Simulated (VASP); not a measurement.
A run of VASP 6.6.1 is set up as follows.

The input INCAR:

```
SYSTEM = TePb2S
ALGO = Normal
EDIFF = 1E-6
ENCUT = 500
GGA_COMPAT = .FALSE.
ISIF = 2
ISMEAR = 0
LASPH = .TRUE.
LCHARG = .FALSE.
LREAL = .FALSE.
LWAVE = .FALSE.
NBANDS = 28
NELM = 120
PREC = Accurate
SIGMA = 0.05
```

File KPOINTS:

```
k-points
0
G
  9 9 9
  0 0 0
```

The input POSCAR:

```
TePb2S
1.0
    2.1613616598      1.2478627361      7.0396532583
   -2.1613616598      1.2478627361      7.0396532583
    0.0000000000     -2.4957254723      7.0396532583
Te Pb S
1 2 1
Direct
    0.5016978801      0.5016978801      0.5016978801
    0.7615487074      0.7615487074      0.7002438878
    0.2383544789      0.2383544789      0.2996592985
   -0.0061319308     -0.0061319308     -0.0061319308
```

Potentials or basis: VASP PAW LDA potentials, release 64 (Te, Pb_d, S).

Command:

```bash
$ cat potpaw_LDA.64/Te/POTCAR potpaw_LDA.64/Pb_d/POTCAR potpaw_LDA.64/S/POTCAR > POTCAR
$ mpirun -np 1 vasp_std > vasp.out
```

Problem. Predict the pressure.

Solution. 0.5 GPa.

Problem. Predict the largest force.

Solution. 0.488 eV/Å.

Forces on the atoms (eV/Å):
```
Te   0.000 -0.014 -0.487
Pb   0.000 -0.325  0.041
Pb   0.000  0.483 -0.018
S    0.000 -0.144  0.465
```

Caveat: the cell differs from its parent crystal (atoms displaced along a vibrational mode).

The LDA single point behind this (4 atoms in its input) needed 51 min of wall time on one MPI rank of Intel Xeon 8259CL. The host was shared with other jobs, which can slow a run.
